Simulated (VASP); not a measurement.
Write the native input for VASP 6.6.1 that does the following.

| Quantity | Value |
| --- | --- |
| Task | single point |
| Functional | HSE06 |
| Potentials or basis | VASP PAW PBE potentials, release 64 (Rb_sv, Br) |
| Cutoff | 520 eV |
| k mesh | 4 × 4 × 4 |
| Occupations | gaussian, width 0.01 eV |
| Spin | no spin polarisation |
| Dipole correction | no |
| Grid for exact exchange (PRECFOCK) | Normal |
| Further INCAR settings | ALGO = Normal; EDIFF = 1e-06; NBANDS = 15 |
| Share of exact exchange | 0.25 |
| Screening parameter | 0.2079 1/Å |

RbBr:

```
Rb Br
1.0
     0.00000    3.59822    3.59822
     3.59822    0.00000    3.59822
     3.59822    3.59822    0.00000
Rb Br
1 1
Direct
  0.00000 0.00000 0.00000
  0.50000 0.50000 0.50000
```

This cell differs from its parent crystal: strain +4.0%.

One way to write it, as run:

POSCAR

```
RbBr
1.0
    0.0000000000      3.5982209037      3.5982209037
    3.5982209037      0.0000000000      3.5982209037
    3.5982209037      3.5982209037      0.0000000000
Rb Br
1 1
Direct
    0.0000000000      0.0000000000      0.0000000000
    0.5000000000      0.5000000000      0.5000000000
```

INCAR.step1

```
SYSTEM = RbBr
PREC = Accurate
ENCUT = 520
EDIFF = 1E-5
ISMEAR = 0
SIGMA = 0.01
LREAL = .False.
LASPH = .True.
NELM = 80
ALGO = Normal
ISIF = 2
LWAVE = .True.
LCHARG = .False.
GGA = PE
NBANDS = 15
```

INCAR.step2

```
SYSTEM = RbBr
PREC = Accurate
ENCUT = 520
EDIFF = 1E-6
ISMEAR = 0
SIGMA = 0.01
LREAL = .False.
LASPH = .True.
NELM = 80
ALGO = Normal
ISIF = 2
LWAVE = .False.
LCHARG = .False.
GGA = PE
LHFCALC = .True.
HFSCREEN = 0.2079
PRECFOCK = Normal
ISTART = 1
NBANDS = 15
```

KPOINTS

```
regular mesh
0
Gamma
  4 4 4
  0 0 0
```

Potentials or basis: VASP PAW PBE potentials, release 64 (Rb_sv, Br).

Run with:

```console
$ cat potpaw_PBE.64/Rb_sv/POTCAR potpaw_PBE.64/Br/POTCAR > POTCAR
$ cp INCAR.step1 INCAR
$ mpirun -np 1 vasp_std > vasp.out
$ cp INCAR.step2 INCAR
$ mpirun -np 1 vasp_std > vasp.out
```

It gave:

| Item | Value |
| --- | --- |
| Pressure | -0.9 GPa |
| Band gap on the k mesh | 5.15 eV |

Caveat: the cell differs from its parent crystal (strain +4.0%); the PAW data sets were made with another functional, which shifts forces and pressure a little.

Run time: 5.3 min on 1 thread of Intel(R) Xeon(R) Platinum 8559C (Emerald Rapids), with other jobs on the host, peak memory 0.35 GiB.
